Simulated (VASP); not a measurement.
Write the native input for VASP 6.6.1 that does the following.

```yaml
Task: single point
Functional: PBE
Potentials_or_basis: VASP PAW PBE potentials, release 64 (Al, P)
Cutoff: 500 eV
k_mesh: 8 × 8 × 8
Occupations: gaussian, width 0.05 eV
Spin: no spin polarisation
Dipole_correction: no
Further_INCAR_settings: ALGO = Normal; EDIFF = 1e-06; NBANDS = 11
```

The structure of AlP lies in POSCAR:

```
AlP
1.0
    0.0000000000      2.6573625000      2.7936375000
    2.6573625000      0.0000000000      2.7936375000
    2.6573625000      2.6573625000      0.0000000000
Al P
1 1
Direct
    0.0000000000      0.0000000000      0.0000000000
    0.7500000000      0.7500000000      0.7500000000
```

This cell differs from its parent crystal: strain -0.025 along x and y, +0.025 along z.

These files were run (other wordings do the same):

INCAR

```
SYSTEM = AlP
PREC = Accurate
ENCUT = 500
EDIFF = 1E-6
ISMEAR = 0
SIGMA = 0.05
LREAL = .FALSE.
LASPH = .TRUE.
NELM = 120
ALGO = Normal
ISIF = 2
LWAVE = .FALSE.
LCHARG = .FALSE.
GGA = PE
NBANDS = 11
GGA_COMPAT = .FALSE.
```

KPOINTS

```
Automatic mesh
0
G
  8 8 8
  0 0 0
```

Potentials or basis: VASP PAW PBE potentials, release 64 (Al, P).

Run with:

```bash
$ cat potpaw_PBE.64/Al/POTCAR potpaw_PBE.64/P/POTCAR > POTCAR
$ mpirun -np 1 vasp_std > vasp.out
```

It gave:

The pressure is 5.1 GPa. The band gap on the k mesh is 1.34 eV, indirect (least direct gap 3.40 eV).

Caveat: the cell differs from its parent crystal (strain -0.025 along x and y, +0.025 along z).

Wall time 28 s on 1 thread of Intel(R) Xeon(R) Platinum 8259CL CPU @ 2.50GHz (Skylake/Cascade Lake), with other jobs on the host, peak memory 0.16 GiB.
